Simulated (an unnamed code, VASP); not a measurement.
## One calculation of K, two programs

```
K
1.0
    -2.65194    2.65194    2.49562
     2.65194   -2.65194    2.49562
     2.65194    2.65194   -2.49562
K
1
Direct
  0.00000 0.00000 0.00000
```

Alike in both runs: functional PBEsol; k mesh 8 × 8 × 8; occupations gaussian, width 0.1 eV; no spin polarisation.

The unnamed code relaxed the structure, and its values are those at the end. VASP's run is a single point on that final structure, the one shown.

|  | VASP | unnamed code |
| --- | --- | --- |
| version | VASP 6.6.1 | unnamed code |
| potentials or method | VASP PAW PBE potentials, release 64 (K_sv) | scalar-relativistic, plane waves, PAW |
| plane-wave cutoff (eV) | 500 | 420 |
| valence electrons in the cell | 9 | 9 |

```tsv
	VASP	unnamed code	unnamed code less VASP
gap on the k mesh at the Fermi level (eV)	none	none	-
pressure (GPa)	0.0	0.0	+0.01
```

VASP's potentials were made for PBE, not for PBEsol. A gap of «none» marks a metal or a gap that the smearing closes.

Time and hardware:

|  | unnamed code | VASP |
| --- | --- | --- |
| wall time | 7.8 s | not given |
| run on | 1 thread | 1 core |
| processor | Intel Xeon 6975P-C (Granite Rapids) | AMD EPYC 7R13 (Zen 3) |
| launch command | `dft run input.yaml --threads 1 --pin off --max-ram 2560MiB --backend cpu --events-out ev --progress --plain --runs-dir out` | `mpirun -np 1 vasp_std > vasp.out` |

Each time is that of a single run on a shared host, so it is rough. The unnamed code's time covers its whole relaxation, of 12 steps. The unnamed code was a development build. These times show the scale of the cost.
